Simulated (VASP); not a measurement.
# Ga12HO18 (a cell with a defect) in VASP: a series of runs

Runs on Ga12HO18 (a cell with a defect). Level: PBE. Tasks: single point.

All numbers are computed with VASP 6.6.1; they aren't measurements. Logs are shortened: lines on timing, memory, paths and dates and some standing lists are left out, and cuts for length are marked.

## 1. The cell of the first run

The cell holds a defect, 31 atoms: a = 9.250 Å, b = 5.877 Å, c = 6.416 Å, α = 103.29°, β = 103.90°, γ = 90.00°.

## 2. Single point, PBE

File INCAR:

```
SYSTEM = Ga12HO18
PREC = Accurate
ENCUT = 520
EDIFF = 1E-6
ISMEAR = -1
SIGMA = 0.01
LREAL = Auto
LASPH = .TRUE.
NELM = 120
ALGO = Normal
ISIF = 2
LWAVE = .FALSE.
LCHARG = .FALSE.
GGA = PE
NELECT = 266.0
NBANDS = 154
GGA_COMPAT = .FALSE.
```

File KPOINTS:

```
regular mesh
0
G
  1 1 1
  0 0 0
```

File POSCAR:

```
Ga12HO18
1.0
    0.0000000000      9.2496621800      0.0000000000
   -1.3977182400      0.0000000000      5.7085775500
    6.2279771500     -1.5416103600      0.0067278600
Ga O H
12 18 1
Direct
    0.1210420337      0.6819195460      0.6851614233
    0.2299703373      0.3236764045      0.3315614529
    0.3050742599      0.2063846262      0.8344442437
    0.0283507827      0.7611254282      0.1632911527
    0.4556001075      0.6978642806      0.6876187709
    0.5524626281      0.3140807755      0.3244607969
    0.6381872072      0.2187449802      0.8274123150
    0.3663959404      0.7943096179      0.1825229835
    0.7845016772      0.7001526266      0.6778126876
    0.8782934539      0.3272133469      0.3242351139
    0.9720925926      0.2156138237      0.8328733399
    0.6985856031      0.8008009524      0.1763487903
    0.1709151683      0.7384883011      0.0057791697
    0.1665209655      0.2528969984      1.0108815683
    0.2691663879      0.4247402082      0.6524093649
    0.0626365909      0.5515093766      0.3505549793
    0.0445317908      0.0777099313      0.3470598358
    0.2851612124      0.8939873112      0.6818980721
    0.5028689964      0.7442866853      0.0079763770
    0.5011503294      0.2653701362      1.0023746058
    0.6075888255      0.4390501274      0.6494965568
    0.3954601454      0.5727895558      0.3603128664
    0.3869486873      0.1066182927      0.3281969717
    0.6195949597      0.9052523118      0.6821083564
    0.8345171616      0.7451387035     -0.0020106768
    0.8351257182      0.2613038613      1.0046723415
    0.9402255711      0.4372837108      0.6526480560
    0.7308759856      0.5793366272      0.3550604608
    0.7189321211      0.1118037234      0.3270677056
    0.9591372284      0.9056944363      0.6660525544
    1.0371425752      1.0350154803      0.4865262002
```

Potentials or basis: VASP PAW PBE potentials, release 64 (Ga_d, O, H).

On the command line:

```
$ cat potpaw_PBE.64/Ga_d/POTCAR potpaw_PBE.64/O/POTCAR potpaw_PBE.64/H/POTCAR > POTCAR
$ mpirun -np 1 vasp_gam > vasp.out
```

OUTCAR:

```text
SYSTEM = Ga12HO18
   PREC = Accurate
   ENCUT = 520
   EDIFF = 1E-6
   ISMEAR = -1
   LREAL = Auto
   LASPH = .TRUE.
   NELM = 120
   ISIF = 2
   GGA = PE
   NELECT = 266.0

 ion  position               nearest neighbor table
   1  0.121  0.682  0.685-  13 1.95  18 1.97  30 1.99  16 2.04  15 2.05  27 2.15
   2  0.230  0.324  0.332-  23 1.93  14 1.94  15 1.95  16 2.05  22 2.06  17 2.28
   3  0.305  0.206  0.834-  18 1.86  20 1.86  14 1.89  15 1.90
   4  0.028  0.761  0.163-  13 1.83  25 1.84  16 1.89  17 1.94
   5  0.456  0.698  0.688-  19 1.95  18 1.95  24 1.96  22 2.00  21 2.08  15 2.29
   6  0.552  0.314  0.324-  29 1.94  20 1.96  23 1.97  21 1.98  22 2.12  28 2.21
   7  0.638  0.219  0.827-  24 1.85  20 1.87  26 1.88  21 1.89
   8  0.366  0.794  0.183-  23 1.85  19 1.86  13 1.87  22 1.90
   9  0.785  0.700  0.678-  24 1.95  25 1.95  28 1.97  30 2.04  27 2.12  21 2.19
  10  0.878  0.327  0.324-  26 1.94  29 1.95  27 1.99  28 2.02  16 2.11  17 2.13
  11  0.972  0.216  0.833-  26 1.85  14 1.87  30 1.88  27 1.91
  12  0.699  0.801  0.176-  29 1.85  19 1.86  25 1.88  28 1.90
  13  0.171  0.738  0.006-   4 1.83   8 1.87   1 1.95
  14  0.167  0.253  0.011-  11 1.87   3 1.89   2 1.94
  15  0.269  0.425  0.652-   3 1.90   2 1.95   1 2.05   5 2.29
  16  0.063  0.552  0.351-   4 1.89   1 2.04   2 2.05  10 2.11
  17  0.045  0.078  0.347-  31 1.00   4 1.94  10 2.13   2 2.28
  18  0.285  0.894  0.682-   3 1.86   5 1.95   1 1.97
  19  0.503  0.744  0.008-  12 1.86   8 1.86   5 1.95
  20  0.501  0.265  0.002-   3 1.86   7 1.87   6 1.96
  21  0.608  0.439  0.649-   7 1.89   6 1.98   5 2.08   9 2.19
  22  0.395  0.573  0.360-   8 1.90   5 2.00   2 2.06   6 2.12
  23  0.387  0.107  0.328-   8 1.85   2 1.93   6 1.97
  24  0.620  0.905  0.682-   7 1.85   9 1.95   5 1.96
  25  0.835  0.745  0.998-   4 1.84  12 1.88   9 1.95
  26  0.835  0.261  0.005-  11 1.85   7 1.88  10 1.94
  27  0.940  0.437  0.653-  11 1.91  10 1.99   9 2.12   1 2.15
  28  0.731  0.579  0.355-  12 1.90   9 1.97  10 2.02   6 2.21
  29  0.719  0.112  0.327-  12 1.85   6 1.94  10 1.95
  30  0.959  0.906  0.666-  11 1.88   1 1.99   9 2.04
  31  0.037  0.035  0.487-  17 1.00

  LATTYP: Found a triclinic cell.
 ALAT       =     5.8771994966
 B/A-ratio  =     1.6412011407
 C/A-ratio  =     2.7541529852
 COS(alpha) =     0.0064926560
 COS(beta)  =     0.5439765005
 COS(gamma) =     0.7621873503

  Lattice vectors:

 A1 = (   1.3977182400,   0.0000000000,  -5.7085775500)
 A2 = (   7.6256953900,  -1.5416103600,  -5.7018496900)
 A3 = (  -9.6605178200,  -6.1664414600, -11.4306108200)

Analysis of symmetry for initial positions (statically):
=====================================================================
 Subroutine PRICEL returns:
 Original cell was already a primitive cell.

 Routine SETGRP: Setting up the symmetry group for a
 triclinic supercell.

 Subroutine GETGRP returns: Found  1 space group operations
 (whereof  1 operations were pure point group operations)
 out of a pool of  2 trial point group operations.

The static configuration has the point symmetry C_1 .

Analysis of symmetry for dynamics (positions and initial velocities):
=====================================================================
 Subroutine PRICEL returns:
 Original cell was already a primitive cell.

 Routine SETGRP: Setting up the symmetry group for a
 triclinic supercell.

 Subroutine GETGRP returns: Found  1 space group operations
 (whereof  1 operations were pure point group operations)
 out of a pool of  2 trial point group operations.

The dynamic configuration has the point symmetry C_1 .

 Subroutine INISYM returns: Found  1 space group operations
 (whereof  1 operations are pure point group operations),
 and found     1 'primitive' translations

----------------------------------------------------------------------------------------

                                     Primitive cell

  volume of cell :     328.9392

  direct lattice vectors                    reciprocal lattice vectors
     0.000000000  9.249662180  0.000000000     0.026753887  0.108112056  0.006550563
    -1.397718240  0.000000000  5.708577550    -0.000189185  0.000000000  0.175128666
     6.227977150 -1.541610360  0.006727860     0.160523321  0.000000000  0.039303377

  length of vectors
     9.249662180  5.877199497  6.415941641     0.111565663  0.175128768  0.165264914

  position of ions in fractional coordinates (direct lattice)
     0.121042034  0.681919546  0.685161423
     0.229970337  0.323676404  0.331561453
     0.305074260  0.206384626  0.834444244
     0.028350783  0.761125428  0.163291153
     0.455600107  0.697864281  0.687618771
     0.552462628  0.314080776  0.324460797
[... 23 lines left out ...]
     0.959137228  0.905694436  0.666052554
     0.037142575  0.035015480  0.486526200

  ion indices of the primitive-cell ions
   primitive index   ion index
                 1           1
                 2           2
                 3           3
                 4           4
                 5           5
                 6           6
[... 23 lines left out ...]
                30          30
                31          31

----------------------------------------------------------------------------------------

 KPOINTS: regular mesh

Automatic generation of k-mesh.
 Grid dimensions read from file:
 generate k-points for:    1    1    1

 Generating k-lattice:

  Cartesian coordinates                     Fractional coordinates (reciprocal lattice)
     0.026753887  0.108112056  0.006550563     1.000000000  0.000000000  0.000000000
    -0.000189185  0.000000000  0.175128666     0.000000000  1.000000000  0.000000000
     0.160523321  0.000000000  0.039303377     0.000000000 -0.000000000  1.000000000

  Length of vectors
     0.111565663  0.175128768  0.165264914

  Shift w.r.t. Gamma in fractional coordinates (k-lattice)
     0.000000000  0.000000000  0.000000000

 Subroutine IBZKPT returns following result:
 ===========================================

 Found      1 irreducible k-points:

 Following reciprocal coordinates:
            Coordinates               Weight
  0.000000  0.000000  0.000000      1.000000
   k-points           NKPTS =      1   k-points in BZ     NKDIM =      1   number of bands    NBANDS=    154
   number of dos      NEDOS =    301   number of ions     NIONS =     31
   total plane-waves  NPLWV = 161280
   dimension x,y,z NGX =    70 NGY =   48 NGZ =   48
   dimension x,y,z NGXF=   140 NGYF=   96 NGZF=   96
   ions per type =              12  18   1
   NGX,Y,Z   is equivalent  to a cutoff of  12.58, 13.58, 12.44 a.u.
   NGXF,Y,Z  is equivalent  to a cutoff of  25.16, 27.16, 24.87 a.u.
 SYSTEM =  Ga12HO18
   PREC   = accura    normal or accurate (medium, high low for compatibility)
   ISTART =      0    job   : 0-new  1-cont  2-samecut
   ICHARG =      2    charge: 1-file 2-atom 10-const
   ISPIN  =      1    spin polarized calculation?
   LNONCOLLINEAR =      F non collinear calculations
   LSORBIT =      F    spin-orbit coupling
   LASPH  =      T    aspherical Exc in radial PAW
   ENCUT  =  520.0 eV  38.22 Ry    6.18 a.u.  17.20 10.93 11.93*2*pi/ulx,y,z
   NELM   =    120;   NELMIN=  2; NELMDL= -5     # of ELM steps
   EDIFF  = 0.1E-05   stopping-criterion for ELM
   LREAL  =      T    real-space projection
   EDIFFG = 0.1E-04   stopping-criterion for IOM
   NSW    =      0    number of steps for IOM
[... 5 lines left out ...]
   TEBEG  =    0.0;   TEEND  =   0.0 temperature during run
   PSTRESS=    0.0 pullay stress
   NELECT =     266.0000    total number of electrons
   NUPDOWN=      -1.0000    fix difference up-down
   EMIN   =  10.00;   EMAX   =-10.00  energy-range for DOS
   EFERMI =   0.00;   METHOD = LEGACY
   ISMEAR =    -1;   SIGMA  =   0.01  broadening in eV -4-tet -1-fermi 0-gaus
   EFERMI_NEDOS =   21; number of points for ismear=-14 and -15
   IALGO  =     38    algorithm
   IMIX   =      4    mixing-type and parameters
     AMIX     =   0.40;   BMIX     =  1.00
     AMIX_MAG =   1.60;   BMIX_MAG =  1.00
  volume/ion in A,a.u.               =      10.61        71.61
  Fermi-wavevector in a.u.,A,eV,Ry     =   1.525212  2.882232 31.650840  2.326271
  Thomas-Fermi vector in A             =   2.633413
   LORBIT       =      0    0 simple, 1 ext, 2 COOP (PROOUT), +10 PAW based schemes
   GGA     = PE    functional components
   LHFCALC =     F    Hartree Fock is set to
   AEXX    =    0.0000 exact exchange contribution
   IVDW    =     0    specifies the selected vdW correction
   LEPSILON=     F    determine dielectric tensor
   LRPA    =     F    only Hartree local field effects (RPA)
 non-spin polarized calculation
  energy-cutoff  :      520.00
  volume of cell :      328.94
 maximum number of plane-waves:      4413
 NGX is ok and might be reduce to    70

 number of electron     266.0000051 magnetization

 Free energy of the ion-electron system (eV)
  ---------------------------------------------------
  ext. energy  EPLUGINS =         0.00000000
  ---------------------------------------------------
  free energy    TOTEN  =      -173.08823316 eV

  energy without entropy =     -173.08823316  energy(sigma->0) =     -173.08823316

 E-fermi :   5.6444     XC(G=0): -11.4719

 val. band max:        5.3962961490   @ k =   0.0000   0.0000   0.0000
 cond. band min:       8.6853999313   @ k =   0.0000   0.0000   0.0000
 fundamental gap:      3.2891037823
 Fermi energy:         5.6443655215

 k-point     1 :       0.0000    0.0000    0.0000
  band No.  band energies     occupation
      1     -15.6541      2.00000
      2     -14.9033      2.00000
      3     -14.4432      2.00000
      4     -14.3460      2.00000
      5     -14.1219      2.00000
      6     -14.0113      2.00000
[... 137 lines left out ...]
    144      10.8918      0.00000
    145      11.0261      0.00000
 [bands above 145 left out]

------------------------ aborting loop because EDIFF is reached ----------------------------------------

  FORCE on cell =-STRESS in cart. coord.  units (eV):
  Direction    XX          YY          ZZ          XY          YZ          ZX
  --------------------------------------------------------------------------------------
  -------------------------------------------------------------------------------------
  Total       25.5262773     27.2437503     37.2811122      1.0090242     -0.8239589     -1.7591149
  in kB      124.3318577    132.6972219    181.5866017      4.9146946     -4.0132895     -8.5681912
  external PRESSURE =     146.2052271 kB  Pullay stress =       0.0000000 kB

 VOLUME and BASIS-vectors are now :
 -----------------------------------------------------------------------------
  energy-cutoff  :      520.00
  volume of cell :      328.94
      direct lattice vectors                 reciprocal lattice vectors
     0.000000000  9.249662180  0.000000000     0.026753887  0.108112056  0.006550563
    -1.397718240  0.000000000  5.708577550    -0.000189185  0.000000000  0.175128666
     6.227977150 -1.541610360  0.006727860     0.160523321  0.000000000  0.039303377

 POSITION                                       TOTAL-FORCE (eV/Angst)
 -----------------------------------------------------------------------------------
      3.31404      0.06335      3.89740         0.012419     -0.003941      0.002505
      1.61255      1.61601      1.84996        -0.010011     -0.023528     -0.026812
      4.90843      1.53545      1.18378        -0.003992      0.001526     -0.002507
     -0.04687      0.01050      4.34604        -0.014891      0.003994     -0.003490
      3.30706      3.15411      3.98844         0.012097     -0.003970     -0.008231
      1.58174      4.60990      1.79514        -0.009397      0.009120      0.006504
[... 23 lines left out ...]
      2.88225      7.84490      5.17471        -0.032624      0.004940      0.004401
      2.98113     -0.40648      0.20316         0.087919     -0.025015     -0.015217
 -----------------------------------------------------------------------------------
    total drift:                                0.010076     -0.022681     -0.003575

  FREE ENERGIE OF THE ION-ELECTRON SYSTEM (eV)
  ---------------------------------------------------
  free  energy   TOTEN  =      -173.0882331580 eV

  energy  without entropy=     -173.0882331580  energy(sigma->0) =     -173.08823316
```

Run time: 3.7 min. Hardware: 1 thread of Intel Xeon (Emerald Rapids), shared host; peak memory 0.37 GiB.

What came out:

- Free energy: -173.0882 eV
- Largest force: 0.093 eV/Å

Forces in eV/Å, atoms in the order of the input:
```
Ga   0.012 -0.004  0.003
Ga  -0.010 -0.024 -0.027
Ga  -0.004  0.002 -0.003
Ga  -0.015  0.004 -0.003
Ga   0.012 -0.004 -0.008
Ga  -0.009  0.009  0.007
Ga  -0.011 -0.001 -0.003
Ga   0.008  0.005  0.003
Ga   0.011 -0.009  0.001
Ga  -0.018  0.014 -0.011
Ga   0.003 -0.005  0.009
Ga   0.006  0.003  0.003
O   -0.016  0.003 -0.005
O    0.017 -0.002  0.004
O    0.016  0.012  0.009
O    0.003 -0.004 -0.004
O   -0.048  0.036  0.035
O   -0.023 -0.004  0.013
O   -0.014 -0.007 -0.009
O    0.010 -0.004  0.007
O    0.010  0.007  0.006
O   -0.010  0.005  0.005
O    0.018 -0.008 -0.015
O   -0.018  0.000  0.012
O   -0.014  0.003 -0.003
O    0.013  0.004  0.003
O    0.009  0.006  0.002
O   -0.013 -0.019 -0.004
O    0.020  0.001 -0.016
O   -0.033  0.005  0.004
H    0.088 -0.025 -0.015
```

Levels at points of the mesh, in eV from the Fermi level:
| k point | band 130 | band 131 | band 132 | band 133 | band 134 | band 135 | band 136 | band 137 |
| --- | --- | --- | --- | --- | --- | --- | --- | --- |
| (0.00, 0.00, 0.00) | -2.26 | -2.20 | -2.02 | -0.25 | 3.04 | 3.10 | 3.28 | 3.51 |

Caveat: the k points lie up to 1.10 Å⁻¹ apart, too coarse for converged energies, forces and pressures; the cell carries a net charge on a neutralising background, which shifts energy and pressure; the cell is charged against a uniform background, so pressure and absolute levels hang on convention.

## 3. Single point, PBE

File INCAR:

```
  ALGO = Normal
  EDIFF = 1E-6
  ENCUT = 520
  GGA = PE
  GGA_COMPAT = False
  ISIF = 2
  ISMEAR = -1
  LASPH = True
  LCHARG = False
  LREAL = Auto
  LWAVE = False
  NBANDS = 154
  NELECT = 266.0
  NELM = 120
  PREC = Accurate
  SIGMA = 0.01
```

File KPOINTS:

```
k-points
0
Gamma
  1 1 1
```

File POSCAR:

```
Ga12HO18
1.0
    0.0000000000      9.2496621800      0.0000000000
   -1.3977182400      0.0000000000      5.7085775500
    6.2279771500     -1.5416103600      0.0067278600
Ga O H
12 18 1
Direct
    0.1151528587      0.6808438008      0.6897235965
    0.2194246166      0.3260201310      0.3155236823
    0.3042592535      0.2078365370      0.8209164542
    0.0169247792      0.7961269774      0.1822882728
    0.4506372021      0.6870129801      0.6902826504
    0.5484200790      0.3194643946      0.3165537002
    0.6358898654      0.2116464666      0.8251854500
    0.3616701825      0.7967482993      0.1753225171
    0.7772274793      0.6871824494      0.6717881814
    0.8860338037      0.3104828375      0.3190678895
    0.9719449544      0.2089709672      0.8287966395
    0.7095745680      0.7973176046      0.1823197696
    0.1633206911      0.7411866258      0.0154087056
    0.1674723761      0.2691665860      0.9892700147
    0.2756357295      0.4316906643      0.6488490272
    0.0648954330      0.5696272673      0.3603775941
    0.0541195730      0.1173186083      0.2991480723
    0.2833439103      0.8915328641      0.6958388962
    0.5074987983      0.7442952603      0.0164668333
    0.4968619391      0.2662506616      0.9919128246
    0.5993178791      0.4295143177      0.6461502506
    0.3929627788      0.5777289962      0.3569072754
    0.3812755301      0.1115248428      0.3115085782
    0.6119125478      0.8998592502      0.6772861534
    0.8283460933      0.7228119377     -0.0230385512
    0.8313432112      0.2612300075      0.9942602224
    0.9415798166      0.4213328506      0.6426631816
    0.7211293175      0.5659143498      0.3564354453
    0.7114273101      0.1169879088      0.3065536511
    0.9511899033      0.8937600669      0.6909101694
    0.8930248726      0.8608023923      0.3599641024
```

Potentials or basis: VASP PAW PBE potentials, release 64 (Ga_d, O, H).

On the command line:

```
$ cat potpaw_PBE.64/Ga_d/POTCAR potpaw_PBE.64/O/POTCAR potpaw_PBE.64/H/POTCAR > POTCAR
$ mpirun -np 1 vasp_gam > vasp.out
```

Wall time 3.5 min (1 thread of Intel Xeon (Emerald Rapids), shared host); peak memory 0.38 GiB.

Results (log left out):

| Item | Value |
| --- | --- |
| Free energy | -171.6678 eV |
| Largest force | 0.024 eV/Å |

Forces in eV/Å, atoms in the order of the input:
```
Ga   0.011  0.002 -0.003
Ga  -0.012  0.014 -0.006
Ga  -0.007  0.004 -0.006
Ga   0.006 -0.002  0.009
Ga   0.004 -0.007  0.002
Ga  -0.019 -0.009 -0.008
Ga  -0.003 -0.008 -0.002
Ga   0.008  0.004  0.007
Ga   0.003 -0.005 -0.010
Ga  -0.016  0.000  0.002
Ga   0.002  0.005  0.001
Ga   0.010 -0.004  0.009
O   -0.010 -0.007 -0.006
O    0.012 -0.008  0.009
O    0.004  0.001 -0.005
O   -0.007 -0.014  0.002
O    0.012  0.000 -0.020
O   -0.006  0.002  0.017
O   -0.006  0.004 -0.007
O    0.016  0.005  0.016
O    0.004  0.012 -0.004
O   -0.004  0.000  0.000
O    0.018 -0.004 -0.009
O   -0.016  0.012  0.011
O   -0.015  0.001 -0.012
O    0.009 -0.003  0.005
O    0.013  0.000  0.009
O   -0.016  0.001 -0.003
O    0.014  0.005 -0.015
O   -0.020  0.001  0.013
H    0.012  0.000  0.003
```

Levels at points of the mesh, in eV from the Fermi level:
| k point | band 129 | band 130 | band 131 | band 132 | band 133 | band 134 | band 135 | band 136 | band 137 | band 138 |
| --- | --- | --- | --- | --- | --- | --- | --- | --- | --- | --- |
| (0.00, 0.00, 0.00) | -1.14 | -0.90 | -0.87 | -0.81 | -0.25 | 1.83 | 4.34 | 4.50 | 4.80 | 5.03 |

Caveat: the k points lie up to 1.10 Å⁻¹ apart, too coarse for converged energies, forces and pressures; the cell carries a net charge on a neutralising background, which shifts energy and pressure; the cell is charged against a uniform background, so pressure and absolute levels hang on convention.

(Continued in part 2 of 2.)
